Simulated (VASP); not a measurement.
# BAs in VASP: single point with HSE06

Aim: the single point of BAs with HSE06.

Program: VASP 6.6.1. These are calculated values, not measurements. Logs are shortened: lines on timing, memory, paths and dates and some standing lists are left out, and cuts for length are marked.

### 1 The cell of the first run

The cell holds a slab with vacuum, 2 atoms: a = 3.429 Å, b = 3.429 Å, c = 15.000 Å, α = 90.00°, β = 90.00°, γ = 120.00°.

### 2 Single point, HSE06, non-collinear spin, zero start, spin-orbit coupling

The input, POSCAR:

```
BAs
1.0
    3.4292500000      0.0000000000      0.0000000000
   -1.7146250000      2.9698180000      0.0000000000
    0.0000000000      0.0000000000     15.0000000000
B As
1 1
Direct
    0.3333330000      0.6666670000      0.5000000000
    0.6666670000      0.3333330000      0.5000000000
```

The input, INCAR.step1:

```
SYSTEM = BAs
PREC = Accurate
ENCUT = 420
EDIFF = 1E-5
ISMEAR = -1
SIGMA = 0.05
LREAL = .FALSE.
LASPH = .TRUE.
NELM = 200
ALGO = Normal
ISIF = 2
LWAVE = .TRUE.
LNONCOLLINEAR = .TRUE.
MAGMOM = 0 0 0 0 0 0
LORBIT = 11
LSORBIT = .TRUE.
GGA_COMPAT = .FALSE.
LORBMOM = .TRUE.
NBANDS = 20
GGA = PE
NELMDL = -8
```

The input, INCAR.step2:

```
SYSTEM = BAs
PREC = Accurate
ENCUT = 420
EDIFF = 1E-6
ISMEAR = -1
SIGMA = 0.05
LREAL = .FALSE.
LASPH = .TRUE.
NELM = 200
ALGO = Normal
ISIF = 2
LWAVE = .FALSE.
LCHARG = .TRUE.
LNONCOLLINEAR = .TRUE.
MAGMOM = 0 0 0 0 0 0
LORBIT = 11
LSORBIT = .TRUE.
GGA_COMPAT = .FALSE.
LORBMOM = .TRUE.
GGA = PE
LHFCALC = .TRUE.
HFSCREEN = 0.2079
PRECFOCK = Normal
LVHAR = .TRUE.
NBANDS = 20
ISTART = 1
```

The input, KPOINTS:

```
Automatic mesh
0
G
  6 6 1
  0 0 0
```

Potentials or basis: VASP PAW PBE potentials, release 64 (B, As).

The run is started by

```sh
$ cat potpaw_PBE.64/B/POTCAR potpaw_PBE.64/As/POTCAR > POTCAR
$ cp INCAR.step1 INCAR
$ mpirun -np 1 vasp_ncl > vasp.out
$ cp INCAR.step2 INCAR
$ mpirun -np 1 vasp_ncl > vasp.out
```

OUTCAR:

```text
SYSTEM = BAs
   PREC = Accurate
   ENCUT = 420
   EDIFF = 1E-6
   ISMEAR = -1
   LREAL = .FALSE.
   LASPH = .TRUE.
   NELM = 200
   ISIF = 2
   LNONCOLLINEAR = .TRUE.
   LORBIT = 11
   LSORBIT = .TRUE.
   GGA = PE
   LHFCALC = .TRUE.
   HFSCREEN = 0.2079
   PRECFOCK = Normal
   ISTART = 1

 ion  position               nearest neighbor table
   1  0.333  0.667  0.500-   2 1.98   2 1.98   2 1.98
   2  0.667  0.333  0.500-   1 1.98   1 1.98   1 1.98

  LATTYP: Found a hexagonal cell.
 ALAT       =     3.4292500000
 C/A-ratio  =     4.3741342859

  Lattice vectors:

 A1 = (   3.4292500000,   0.0000000000,   0.0000000000)
 A2 = (  -1.7146250000,   2.9698180000,   0.0000000000)
 A3 = (   0.0000000000,   0.0000000000,  15.0000000000)

Analysis of symmetry for initial positions (statically):
=====================================================================
 Subroutine PRICEL returns:
 Original cell was already a primitive cell.

 Routine SETGRP: Setting up the symmetry group for a
 hexagonal supercell.

 Subroutine GETGRP returns: Found 12 space group operations
 (whereof 12 operations were pure point group operations)
 out of a pool of 24 trial point group operations.

The static configuration has the point symmetry D_3h.

Analysis of symmetry for dynamics (positions and initial velocities):
=====================================================================
 Subroutine PRICEL returns:
 Original cell was already a primitive cell.

 Routine SETGRP: Setting up the symmetry group for a
 hexagonal supercell.

 Subroutine GETGRP returns: Found 12 space group operations
 (whereof 12 operations were pure point group operations)
 out of a pool of 24 trial point group operations.

The dynamic configuration has the point symmetry D_3h.

Analysis of structural, dynamic, and magnetic symmetry:
=====================================================================
 Subroutine PRICEL returns:
 Original cell was already a primitive cell.

 Routine SETGRP: Setting up the symmetry group for a
 hexagonal supercell.

 Subroutine GETGRP returns: Found 12 space group operations
 (whereof 12 operations were pure point group operations)
 out of a pool of 24 trial point group operations.

The overall configuration has the point symmetry D_3h.

 Subroutine INISYM returns: Found 12 space group operations
 (whereof 12 operations are pure point group operations),
 and found     1 'primitive' translations
[... 396 lines left out ...]
     -0.00000      1.97988      7.50000         0.000000      0.000000      0.000000
      1.71463      0.98994      7.50000        -0.000000     -0.000000      0.000000
 -----------------------------------------------------------------------------------
    total drift:                               -0.000135      0.000067      0.000000

  FREE ENERGIE OF THE ION-ELECTRON SYSTEM (eV)
  ---------------------------------------------------
  free  energy   TOTEN  =       -12.3333348883 eV

  energy  without entropy=      -12.3333341429  energy(sigma->0) =      -12.33333452

 orbital moment (x)

 # of ion     p       d       tot
 ----------------------------------------
  1        -0.000   0.000  -0.000
  2         0.000   0.000   0.000
 ----------------------------------------
            0.000   0.000   0.000

 orbital moment (y)

 # of ion     p       d       tot
 ----------------------------------------
  1        -0.000   0.000  -0.000
  2        -0.000  -0.000  -0.000
 ----------------------------------------
           -0.000  -0.000  -0.000

 orbital moment (z)

 # of ion     p       d       tot
 ----------------------------------------
  1        -0.000   0.000  -0.000
  2         0.000   0.000   0.000
 ----------------------------------------
           -0.000   0.000  -0.000

 Spin-Orbit-Coupling matrix elements

 Ion:    1  E_soc:     -0.0000273
 l=   1
     0.0000000    -0.0000062    -0.0000012
    -0.0000062     0.0000000    -0.0000062
    -0.0000012    -0.0000062     0.0000000
 l=   2
     0.0000000     0.0000000     0.0000000     0.0000000     0.0000000
     0.0000000     0.0000000     0.0000000     0.0000000     0.0000000
     0.0000000     0.0000000     0.0000000     0.0000000     0.0000000
     0.0000000     0.0000000     0.0000000     0.0000000     0.0000000
     0.0000000     0.0000000     0.0000000     0.0000000     0.0000000
 l=   3
     0.0000000     0.0000000     0.0000000     0.0000000     0.0000000     0.0000000     0.0000000
     0.0000000     0.0000000     0.0000000     0.0000000     0.0000000     0.0000000     0.0000000
     0.0000000     0.0000000     0.0000000     0.0000000     0.0000000     0.0000000     0.0000000
     0.0000000     0.0000000     0.0000000     0.0000000     0.0000000     0.0000000     0.0000000
     0.0000000     0.0000000     0.0000000     0.0000000     0.0000000     0.0000000     0.0000000
     0.0000000     0.0000000     0.0000000     0.0000000     0.0000000     0.0000000     0.0000000
     0.0000000     0.0000000     0.0000000     0.0000000     0.0000000     0.0000000     0.0000000

 Ion:    2  E_soc:     -0.0208486
 l=   1
     0.0000000    -0.0036086    -0.0031409
    -0.0036086     0.0000000    -0.0036086
    -0.0031409    -0.0036086     0.0000000
 l=   2
     0.0000000    -0.0000052     0.0000000    -0.0000052    -0.0000381
    -0.0000052     0.0000000    -0.0000031    -0.0000010    -0.0000052
     0.0000000    -0.0000031     0.0000000    -0.0000031     0.0000000
    -0.0000052    -0.0000010    -0.0000031     0.0000000    -0.0000052
    -0.0000381    -0.0000052     0.0000000    -0.0000052     0.0000000
 l=   3
     0.0000000     0.0000000     0.0000000     0.0000000     0.0000000     0.0000000     0.0000000
     0.0000000     0.0000000     0.0000000     0.0000000     0.0000000     0.0000000     0.0000000
     0.0000000     0.0000000     0.0000000     0.0000000     0.0000000     0.0000000     0.0000000
     0.0000000     0.0000000     0.0000000     0.0000000     0.0000000     0.0000000     0.0000000
     0.0000000     0.0000000     0.0000000     0.0000000     0.0000000     0.0000000     0.0000000
     0.0000000     0.0000000     0.0000000     0.0000000     0.0000000     0.0000000     0.0000000
     0.0000000     0.0000000     0.0000000     0.0000000     0.0000000     0.0000000     0.0000000

 total charge

# of ion       s       p       d       tot
------------------------------------------
    1        0.676   1.096   0.000   1.772
    2        1.177   1.724   0.068   2.969
--------------------------------------------------
tot          1.853   2.820   0.068   4.740

 magnetization (x)

# of ion       s       p       d       tot
------------------------------------------
    1        0.000  -0.000   0.000  -0.000
    2        0.000   0.000  -0.000  -0.000
--------------------------------------------------
tot          0.000  -0.000  -0.000  -0.000

 magnetization (y)

# of ion       s       p       d       tot
------------------------------------------
    1       -0.000  -0.000   0.000  -0.000
    2       -0.000  -0.000   0.000  -0.000
--------------------------------------------------
tot         -0.000  -0.000   0.000  -0.000

 magnetization (z)

# of ion       s       p       d       tot
------------------------------------------
    1        0.000   0.000   0.000   0.000
    2       -0.000  -0.000  -0.000  -0.000
--------------------------------------------------
tot          0.000  -0.000  -0.000   0.000
```

OSZICAR.step1:

```text
N       E                     dE             d eps       ncg     rms          rms(c)
DAV:   1     0.408452258263E+02    0.40845E+02   -0.20376E+03   400   0.460E+02
DAV:   2    -0.614151284062E+01   -0.46987E+02   -0.42436E+02   608   0.104E+02
[... 15 lines left out ...]
DAV:  18    -0.106282134361E+02   -0.19806E-03   -0.24100E-05   484   0.286E-02    0.129E-02
DAV:  19    -0.106283122772E+02   -0.98841E-04   -0.76507E-06   468   0.125E-02    0.476E-03
DAV:  20    -0.106283896855E+02   -0.77408E-04   -0.41151E-06   428   0.821E-03    0.672E-03
DAV:  21    -0.106284113240E+02   -0.21639E-04   -0.12218E-06   392   0.400E-03    0.250E-03
DAV:  22    -0.106284229478E+02   -0.11624E-04   -0.99684E-07   376   0.419E-03    0.182E-03
DAV:  23    -0.106284246833E+02   -0.17355E-05   -0.12319E-07   420   0.162E-03
   1 F= -.10628425E+02 E0= -.10628401E+02  d E =-.481926E-04  mag=    -0.0000     0.0000     0.0000
```

Run time: 14 min. Hardware: 1 thread of Intel Xeon Platinum 8488C (Sapphire Rapids), shared host; peak memory 0.58 GiB.

What came out:

```
Free energy                                           : -12.3333 eV
Net moment                                            : 0.00 μB per cell
Valence electrons inside the program's atomic spheres : B 1.77; As 2.97
```

Moments on the atoms (μB; x, y, z):
```
B   0.00 0.00 0.00
As  0.00 0.00 0.00
```
